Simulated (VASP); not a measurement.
Set up this calculation in VASP 6.6.1, as the native input.

```
Task                   : single point
Functional             : PBE
Potentials or basis    : VASP PAW PBE potentials, release 64 (Pr_3, Sc_sv, O), 4f in core
Cutoff                 : 600 eV
k mesh                 : 6 × 6 × 6
Occupations            : gaussian, width 0.2 eV
Spin                   : no spin polarisation
Dipole correction      : no
Further INCAR settings : ALGO = Normal; EDIFF = 1e-06; NBANDS = 21
```

The structure of PrScO lies in POSCAR:

```
PrScO
1.0
   -2.0056400940      3.6753935761      2.5813570178
    2.0056400940     -3.6753935761      2.5813570178
    2.0056400940      3.6753935761     -2.5813570178
Pr Sc O
1 1 1
Direct
    0.5000000000      0.5000000000      0.0000000000
    0.0000000000      0.5000000000      0.5000000000
    0.0000000000      0.0000000000      0.0000000000
```

The cell was generated, and may not be a known phase.

The input as run:

INCAR

```
SYSTEM = PrScO
PREC = Accurate ; ENCUT = 600
EDIFF = 1E-6 ; ISMEAR = 0
SIGMA = 0.2 ; LREAL = .False.
LASPH = .True. ; NELM = 200
ALGO = Normal ; ISIF = 2
LWAVE = .False. ; LCHARG = .True.
GGA = PE ; LELF = .True.
LVHAR = .True. ; NBANDS = 21
GGA_COMPAT = .False. ; LMAXMIX = 6
```

KPOINTS

```
Automatic mesh
0
Gamma
  6 6 6
  0 0 0
```

Potentials or basis: VASP PAW PBE potentials, release 64 (Pr_3, Sc_sv, O), 4f in core.

Launch:

```console
$ cat potpaw_PBE.64/Pr_3/POTCAR potpaw_PBE.64/Sc_sv/POTCAR potpaw_PBE.64/O/POTCAR > POTCAR
$ mpirun -np 1 vasp_std > vasp.out
```

It gave:

- Pressure: 0.3 GPa
- Band gap on the k mesh: zero (bands 14 and 15 overlap by 0.93 eV)

Caveat: spin-orbit coupling is left out, which moves the levels of the heavy elements; the 4f electrons are frozen in the core, so they carry no moment and show no levels; the run has no spin polarisation.

Run time: 2.1 min on 1 thread of Intel(R) Xeon(R) Platinum 8259CL CPU @ 2.50GHz (Skylake/Cascade Lake), on a shared host, peak memory 0.3 GiB.
